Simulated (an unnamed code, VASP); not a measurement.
SnSeO: VASP beside the unnamed code

POSCAR

```
SnSeO
1.0
    3.4132070296      0.0000000000      0.0000000000
   -1.7066035148      2.9559239960      0.0000000000
    0.0000000000      0.0000000000     29.7091691608
Sn O Se
1 1 1
Direct
    0.3333333333      0.6666666667      0.3123265654
    0.6666666667      0.3333333333      0.3466445680
    0.6666666667      0.3333333333      0.2498392023
```

File INCAR.step1:

```
ALGO = Normal
DIPOL = 0.5 0.5 0.303
EDIFF = 1E-4
ENCUT = 520
GGA = PE
IDIPOL = 3
ISMEAR = -1
LASPH = T
LCHARG = F
LDIPOL = T
LREAL = F
LWAVE = T
NBANDS = 20
NELM = 100
PREC = Accurate
SIGMA = 0.02
```

The input INCAR.step2:

```
ALGO = Normal
DIPOL = 0.5 0.5 0.303
EDIFF = 1E-6
ENCUT = 520
IDIPOL = 3
ISIF = 2
ISMEAR = -1
ISTART = 1
LASPH = T
LCHARG = F
LDIPOL = T
LMIXTAU = T
LREAL = F
LWAVE = F
METAGGA = R2SCAN
NBANDS = 20
NELM = 100
PREC = Accurate
SIGMA = 0.02
```

KPOINTS

```
k-points
0
Gamma
  12 12 1
```

Input for the unnamed code:

```yaml
crystal:
  lattice:
    - [3.4132070296, 0.0, 0.0]
    - [-1.7066035148, 2.955923996, 0.0]
    - [0.0, 0.0, 29.7091691608]
  atoms:
    - { symbol: Sn, position: [0.3333333333, 0.6666666667, 0.3123265654] }
    - { symbol: O, position: [0.6666666667, 0.3333333333, 0.346644568] }
    - { symbol: Se, position: [0.6666666667, 0.3333333333, 0.2498392023] }
  periodic: [true, true, false]
kpoints:
  mp_grid: { grid: [12, 12, 1] }
  band_path:
    path:
      - [0.0, 0.0, 0.0]
      - [0.5, 0.0, 0.0]
      - [0.3333333333, 0.3333333333, 0.0]
      - [0.0833333333, 0.0833333333, 0.0]
    npoints: 1
hamiltonian:
  xc: r2scan
scf:
  occupations: { method: fermi_dirac, width: 0.02 }
  n_extra_bands: 4
output:
  forces: true
  stress: true
  eigenvalues: true
```

Alike in both runs: task single point; functional r2SCAN; k mesh 12 × 12 × 1; occupations fermi-dirac, width 0.02 eV; no spin polarisation.

```csv
,VASP,unnamed code
version,VASP 6.6.1,unnamed code
potentials or method,"VASP PAW PBE potentials, release 64 (Sn_d, O, Se)","plane waves, PAW"
plane-wave cutoff (eV),520,500
valence electrons in the cell,26,36
```

VASP gave:

| Quantity | Value |
| --- | --- |
| rms of the force components (eV/Å) | 0.027 |

Estimate the unnamed code's values.

rms of the force components (eV/Å): 0.001.

VASP's potentials were made for PBE, not for r2SCAN. Atom by atom the forces differ by 0.027 eV/Å (rms over components). With one functional, cell and mesh, what is left measures potentials, basis and numerics. VASP's potentials hold 26 valence electrons a cell and the unnamed code's 36, so a difference there can come from the potentials and not from the codes.

Cost of the runs:

|  | VASP | unnamed code |
| --- | --- | --- |
| wall time | not given | 15 s |
| run on | 1 core | 2 threads |
| processor | Intel Xeon 6975P-C (Granite Rapids) | Intel Xeon Platinum 8488C (Sapphire Rapids) |
| launch command | `mpirun -np 1 vasp_std > vasp.out` | `dft run input.yaml --threads 2 --pin off --max-ram 2764MiB --backend cpu --events-out ev --progress --plain --runs-dir out` |

Each run was timed once on a shared host, so it is rough. A run may also have computed things that aren't shown. The unnamed code was a development build. These times show the scale of the cost.
